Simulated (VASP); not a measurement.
# MoSe2 in VASP: a series of runs, part 2 of 2

VASP 6.6.1.

## (5) Single point, PBE+D3(BJ)

INCAR

```
SYSTEM = MoSe2
  PREC = Accurate
  ENCUT = 400
  EDIFF = 1E-6
  ISMEAR = 0
  SIGMA = 0.02
  LREAL = .FALSE.
  LASPH = .TRUE.
  NELM = 120
  ALGO = Normal
  ISIF = 2
  LWAVE = .FALSE.
  LCHARG = .FALSE.
  LDIPOL = .TRUE.
  IDIPOL = 3
  DIPOL = 0.5 0.5 0.500
  GGA = PE
  IVDW = 12
  NBANDS = 20
  GGA_COMPAT = .FALSE.
  NELMDL = -8
```

KPOINTS

```
Automatic mesh
0
G
  9 9 1
  0 0 0
```

POSCAR

```
MoSe2
1.0
    3.1510000000      0.0000000000      0.0000000000
   -1.5755000000      2.7288460473      0.0000000000
    0.0000000000      0.0000000000     32.6832869434
Se Mo
2 1
Direct
    0.3333333333      0.6666666667      0.4469645365
    0.3333333333      0.6666666667      0.5530126218
    0.0000000000      0.0000000000      0.4999876162
```

Potentials or basis: VASP PAW PBE potentials, release 64 (Se, Mo_sv).

Command:

```sh
cat potpaw_PBE.64/Se/POTCAR potpaw_PBE.64/Mo_sv/POTCAR > POTCAR
mpirun -np 1 vasp_std > vasp.out
```

OUTCAR:

```text
SYSTEM = MoSe2
   PREC = Accurate
   ENCUT = 400
   EDIFF = 1E-6
   ISMEAR = 0
   LREAL = .FALSE.
   LASPH = .TRUE.
   NELM = 120
   ISIF = 2
   GGA = PE
   IVDW = 12
   NELMDL = -8
 IVDW          = 12

 ion  position               nearest neighbor table
   1  0.333  0.667  0.447-   3 2.51   3 2.51   3 2.51
   2  0.333  0.667  0.553-   3 2.51   3 2.51   3 2.51
   3  0.000  0.000  0.500-   1 2.51   1 2.51   1 2.51   2 2.51   2 2.51   2 2.51

  LATTYP: Found a hexagonal cell.
 ALAT       =     3.1510000000
 C/A-ratio  =    10.3723538380

  Lattice vectors:

 A1 = (   3.1510000000,   0.0000000000,   0.0000000000)
 A2 = (  -1.5755000000,   2.7288460473,   0.0000000000)
 A3 = (   0.0000000000,   0.0000000000,  32.6832869434)

Analysis of symmetry for initial positions (statically):
=====================================================================
 Subroutine PRICEL returns:
 Original cell was already a primitive cell.

 Routine SETGRP: Setting up the symmetry group for a
 hexagonal supercell.

 Subroutine GETGRP returns: Found 12 space group operations
 (whereof  6 operations were pure point group operations)
 out of a pool of 24 trial point group operations.

The static configuration has the point symmetry C_3v.
 The point group associated with its full space group is D_3h.

Analysis of symmetry for dynamics (positions and initial velocities):
=====================================================================
 Subroutine PRICEL returns:
 Original cell was already a primitive cell.

 Routine SETGRP: Setting up the symmetry group for a
 hexagonal supercell.

 Subroutine GETGRP returns: Found 12 space group operations
 (whereof  6 operations were pure point group operations)
 out of a pool of 24 trial point group operations.

The dynamic configuration has the point symmetry C_3v.
 The point group associated with its full space group is D_3h.

 Subroutine INISYM returns: Found 12 space group operations
 (whereof  6 operations are pure point group operations),
 and found     1 'primitive' translations

----------------------------------------------------------------------------------------

                                     Primitive cell

  volume of cell :     281.0303

  direct lattice vectors                    reciprocal lattice vectors
     3.151000000  0.000000000  0.000000000     0.317359568  0.183227632  0.000000000
    -1.575500000  2.728846047  0.000000000     0.000000000  0.366455264  0.000000000
     0.000000000  0.000000000 32.683286943     0.000000000  0.000000000  0.030596678

  length of vectors
     3.151000000  3.151000000 32.683286943     0.366455264  0.366455264  0.030596678

  position of ions in fractional coordinates (direct lattice)
     0.333333333  0.666666667  0.446964536
     0.333333333  0.666666667  0.553012622
     0.000000000  0.000000000  0.499987616

  ion indices of the primitive-cell ions
   primitive index   ion index
                 1           1
                 2           2
                 3           3

----------------------------------------------------------------------------------------

 KPOINTS: Automatic mesh

[... 30 lines left out ...]
  0.222222  0.111111  0.000000     12.000000
  0.333333  0.111111  0.000000     12.000000
  0.444444  0.111111  0.000000      6.000000
  0.222222  0.222222  0.000000      6.000000
  0.333333  0.222222  0.000000     12.000000
  0.333333  0.333333  0.000000      2.000000
   k-points           NKPTS =     12   k-points in BZ     NKDIM =     12   number of bands    NBANDS=     20
   number of dos      NEDOS =    301   number of ions     NIONS =      3
   total plane-waves  NPLWV = 124416
   dimension x,y,z NGX =    24 NGY =   24 NGZ =  216
   dimension x,y,z NGXF=    48 NGYF=   48 NGZF=  432
   ions per type =               2   1
   NGX,Y,Z   is equivalent  to a cutoff of  12.66, 12.66, 10.99 a.u.
   NGXF,Y,Z  is equivalent  to a cutoff of  25.32, 25.32, 21.97 a.u.
 SYSTEM =  MoSe2
   PREC   = accura    normal or accurate (medium, high low for compatibility)
   ISTART =      0    job   : 0-new  1-cont  2-samecut
   ICHARG =      2    charge: 1-file 2-atom 10-const
   ISPIN  =      1    spin polarized calculation?
   LNONCOLLINEAR =      F non collinear calculations
   LSORBIT =      F    spin-orbit coupling
   LASPH  =      T    aspherical Exc in radial PAW
   ENCUT  =  400.0 eV  29.40 Ry    5.42 a.u.   5.14  5.14 53.30*2*pi/ulx,y,z
   NELM   =    120;   NELMIN=  2; NELMDL= -8     # of ELM steps
   EDIFF  = 0.1E-05   stopping-criterion for ELM
   LREAL  =      F    real-space projection
   EDIFFG = 0.1E-04   stopping-criterion for IOM
   NSW    =      0    number of steps for IOM
   IBRION =     -1    ionic relax: 0-MD 1-quasi-New 2-CG
   NFREE  =      0    steps in history (QN), initial steepest desc. (CG)
   ISIF   =      2    stress and relaxation
   ISYM   =      2    0-nonsym 1-usesym 2-fastsym
   POTIM  = 0.5000    time-step for ionic-motion
   TEBEG  =    0.0;   TEEND  =   0.0 temperature during run
   PSTRESS=    0.0 pullay stress
   NELECT =      26.0000    total number of electrons
   NUPDOWN=      -1.0000    fix difference up-down
   EMIN   =  10.00;   EMAX   =-10.00  energy-range for DOS
   EFERMI =   0.00;   METHOD = LEGACY
   ISMEAR =     0;   SIGMA  =   0.02  broadening in eV -4-tet -1-fermi 0-gaus
   EFERMI_NEDOS =   21; number of points for ismear=-14 and -15
   IALGO  =     38    algorithm
   IMIX   =      4    mixing-type and parameters
     AMIX     =   0.40;   BMIX     =  1.00
     AMIX_MAG =   1.60;   BMIX_MAG =  1.00
  volume/ion in A,a.u.               =      93.68       632.16
  Fermi-wavevector in a.u.,A,eV,Ry     =   0.740426  1.399202  7.459127  0.548230
  Thomas-Fermi vector in A             =   1.834825
   LORBIT       =      0    0 simple, 1 ext, 2 COOP (PROOUT), +10 PAW based schemes
   GGA     = PE    functional components
   LHFCALC =     F    Hartree Fock is set to
   AEXX    =    0.0000 exact exchange contribution
   IVDW    =    12    specifies the selected vdW correction
   LEPSILON=     F    determine dielectric tensor
   LRPA    =     F    only Hartree local field effects (RPA)
 non-spin polarized calculation
 Gauss-broadening in eV      SIGMA  =   0.02
  energy-cutoff  :      400.00
  volume of cell :      281.03
 maximum number of plane-waves:      5143
 NGX is ok and might be reduce to    24
   NGX = 11   NGY = 11   NGZ =107

 dipolmoment           0.000000      0.000000      0.000000 electrons x Angstroem

 number of electron      26.0000001 magnetization

 dipolmoment           0.000000      0.000000     -0.000446 electrons x Angstroem

 Free energy of the ion-electron system (eV)
  ---------------------------------------------------
  ext. energy  EPLUGINS =         0.00000000
  ---------------------------------------------------
  free energy    TOTEN  =       -19.75145150 eV

  energy without entropy =      -19.75145150  energy(sigma->0) =      -19.75145150

 E-fermi :  -2.4886     XC(G=0):  -2.5797

 val. band max:       -2.6902134310   @ k =   0.3333   0.3333   0.0000
 cond. band min:      -1.2817090195   @ k =   0.2222   0.1111   0.0000
 fundamental gap:      1.4085044115
 Fermi energy:        -2.4886145715

 k-point     1 :       0.0000    0.0000    0.0000
  band No.  band energies     occupation
      1     -63.4083      2.00000
      2     -37.6646      2.00000
      3     -37.3075      2.00000
      4     -37.3075      2.00000
      5     -17.3903      2.00000
      6     -16.4633      2.00000
[... 265 lines left out ...]
     19       4.2726      0.00000
     20       6.2208      0.00000

------------------------ aborting loop because EDIFF is reached ----------------------------------------

 vacuum level on the upper side and lower side of the slab       (xc-potential included)        -0.111        -0.101

 Edisp (eV)   -1.11788

 E8    (eV) :    -0.5130

  FORCE on cell =-STRESS in cart. coord.  units (eV):
  Direction    XX          YY          ZZ          XY          YZ          ZX
  --------------------------------------------------------------------------------------
  -------------------------------------------------------------------------------------
  Total       3.36676     3.36676    -0.47744     0.00000     0.00000     0.00000
  in kB      19.19420    19.19420    -2.72191     0.00000     0.00000     0.00000
  external pressure =       11.89 kB  Pullay stress =        0.00 kB

 VOLUME and BASIS-vectors are now :
 -----------------------------------------------------------------------------
  energy-cutoff  :      400.00
  volume of cell :      281.03
      direct lattice vectors                 reciprocal lattice vectors
     3.151000000  0.000000000  0.000000000     0.317359568  0.183227632  0.000000000
    -1.575500000  2.728846047  0.000000000     0.000000000  0.366455264  0.000000000
     0.000000000  0.000000000 32.683286943     0.000000000  0.000000000  0.030596678

 POSITION                                       TOTAL-FORCE (eV/Angst)
 -----------------------------------------------------------------------------------
     -0.00000      1.81923     14.60827        -0.000000      0.000000      0.101742
     -0.00000      1.81923     18.07427         0.000000      0.000000     -0.101742
      0.00000      0.00000     16.34124         0.000000     -0.000000      0.000000
 -----------------------------------------------------------------------------------
    total drift:                                0.000000     -0.000000     -0.050927

  FREE ENERGIE OF THE ION-ELECTRON SYSTEM (eV)
  ---------------------------------------------------
  free  energy   TOTEN  =       -20.8693296753 eV

  energy  without entropy=      -20.8693296753  energy(sigma->0) =      -20.86932968

 vacuum level on the upper side and lower side of the slab         2.345         2.355
```

OSZICAR:

```text
N       E                     dE             d eps       ncg     rms          rms(c)
DAV:   1     0.129929456196E+03    0.12993E+03   -0.11543E+04   672   0.782E+02
DAV:   2    -0.975288450236E+01   -0.13968E+03   -0.13421E+03   712   0.187E+02
DAV:   3    -0.205340490171E+02   -0.10781E+02   -0.10698E+02   664   0.471E+01
[... 17 lines left out ...]
DAV:  21    -0.197514291609E+02   -0.28055E-04   -0.10204E-06   524   0.405E-03    0.192E-03
DAV:  22    -0.197514454183E+02   -0.16257E-04   -0.48875E-07   456   0.207E-03    0.898E-04
DAV:  23    -0.197514490998E+02   -0.36815E-05   -0.84752E-08   416   0.790E-04    0.516E-04
DAV:  24    -0.197514512028E+02   -0.21030E-05   -0.59609E-08   380   0.702E-04    0.111E-04
DAV:  25    -0.197514514963E+02   -0.29346E-06   -0.39361E-09   336   0.226E-04
   1 F= -.20869330E+02 E0= -.20869330E+02  d E =-.208162E-47
```

Wall time 2.8 min (1 thread of Intel Xeon 8259CL, shared host); peak memory 0.35 GiB.

What came out:

```yaml
Free_energy: -20.8693 eV
Largest_force: 0.102 eV/Å
Band_gap_on_the_k_mesh: 1.41 eV (least direct gap 2.02 eV)
Dispersion_energy_per_atom: -0.373 eV
```

Forces on the atoms (eV/Å):
```
Se   0.000  0.000  0.102
Se   0.000  0.000 -0.102
Mo   0.000  0.000  0.000
```

## (6) Summary

| cell | gap on the mesh (eV) | largest force (eV/Å) |
| --- | --- | --- |
| as given, atomic positions A | 1.31 | 0.56 |
| as given, atomic positions B | 1.85 | 2.15 |
| as given, atomic positions C | 1.62 | 0.94 |
| as given, atomic positions D | 1.41 | 0.10 |

Alike in all rows: task single point; level PBE+D3(BJ); potentials or basis VASP PAW PBE potentials, release 64 (Se, Mo_sv); no spin polarisation; k mesh 9 × 9 × 1; cutoff (eV) 400; smearing gaussian 0.02 eV.

Total energies depend on the potentials used, so only differences within one code and one set of settings carry meaning.
